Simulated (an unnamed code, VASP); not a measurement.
# AlN: VASP beside the unnamed code

The input POSCAR:

```
AlN
1.0
    0.0000000000      2.0188684454      2.0188684454
    2.0188684454      0.0000000000      2.0188684454
    2.0188684454      2.0188684454      0.0000000000
Al N
1 1
Direct
    0.0000000000      0.0000000000      0.0000000000
    0.5000000000      0.5000000000      0.5000000000
```

File INCAR.step1:

```
SYSTEM = AlN
PREC     = Accurate       ! precision mode
ENCUT    = 520            ! plane-wave cutoff, eV
EDIFF    = 1E-5           ! SCF threshold, eV
ISMEAR   = 0              ! smearing method
SIGMA    = 0.01           ! smearing width, eV
LREAL    = .False.        ! projectors in reciprocal space
LASPH    = .True.         ! aspherical terms in the spheres
NELM     = 60             ! most SCF steps
ALGO     = Normal         ! electronic algorithm
ISIF     = 2              ! what is computed and relaxed
LWAVE    = .True.         ! write WAVECAR
GGA      = PE             ! functional
NBANDS   = 11             ! bands
```

The input INCAR.step2:

```
SYSTEM = AlN
PREC     = Accurate       ! precision mode
ENCUT    = 520            ! plane-wave cutoff, eV
EDIFF    = 1E-7           ! SCF threshold, eV
ISMEAR   = 0              ! smearing method
SIGMA    = 0.01           ! smearing width, eV
LREAL    = .False.        ! projectors in reciprocal space
LASPH    = .True.         ! aspherical terms in the spheres
NELM     = 60             ! most SCF steps
ALGO     = Normal         ! electronic algorithm
ISIF     = 2              ! what is computed and relaxed
LWAVE    = .False.        ! write WAVECAR
LCHARG   = .True.         ! write CHGCAR
GGA      = PE             ! functional
LHFCALC  = .True.         ! exact exchange
AEXX     = 0.1            ! exact-exchange fraction
HFSCREEN = 0.2078         ! screening, 1/A
PRECFOCK = Normal       
LELF     = .True.         ! ELF
LVHAR    = .True.       
ISTART   = 1            
NBANDS   = 11             ! bands
```

File KPOINTS:

```
regular mesh
0
Gamma
  6 6 6
  0 0 0
```

Input for the unnamed code:

```yaml
crystal:
  lattice:
    - [0.0, 2.0188684454, 2.0188684454]
    - [2.0188684454, 0.0, 2.0188684454]
    - [2.0188684454, 2.0188684454, 0.0]
  atoms:
    - { symbol: Al, position: [0.0, 0.0, 0.0] }
    - { symbol: "N", position: [0.5, 0.5, 0.5] }
kpoints:
  mp_grid: { grid: [6, 6, 6] }
hamiltonian:
  xc:
    exchange: pbe
    correlation: pbe
    exx: { coeff: 0.1, omega: 0.2078 }
scf:
  occupations: { method: fixed }
  n_extra_bands: 4
output:
  forces: true
  stress: true
  eigenvalues: true
```

Alike in both runs: task single point; functional PBE-based screened hybrid with a share of 0.1 of exact exchange and HFSCREEN = 0.2078; k mesh 6 × 6 × 6; no spin polarisation.

```csv
,VASP,unnamed code
version,VASP 6.6.1,unnamed code
potentials or method,"VASP PAW PBE potentials, release 64 (Al, N)",plane waves
plane-wave cutoff (eV),520,420
occupations,"gaussian, width 0.01 eV",fixed
valence electrons in the cell,8,8
```

|  | VASP | unnamed code | unnamed code less VASP |
| --- | --- | --- | --- |
| gap on the k mesh at the Fermi level (eV) | 5.19 | 5.22 | +0.034 |
| pressure (GPa) | 3.1 | 3.2 | +0.11 |

VASP's potentials were made for PBE, not for PBE-based screened hybrid. The unnamed code's warnings: stress exchange threshold loose, stress scf threshold loose.

The k mesh is coarse, so the values compare programs but aren't converged.

Cost of the runs:

- unnamed code: 3.9 s of wall time on 4 threads (processor not recorded), started by `dft run input.yaml --threads 4 --pin off --max-ram 3686MiB --backend cpu --events-out ev --progress --plain --runs-dir out`.

Each run was timed once on a host shared with other jobs, which can slow it. A run may also have computed things that aren't shown. The unnamed code was a development build.
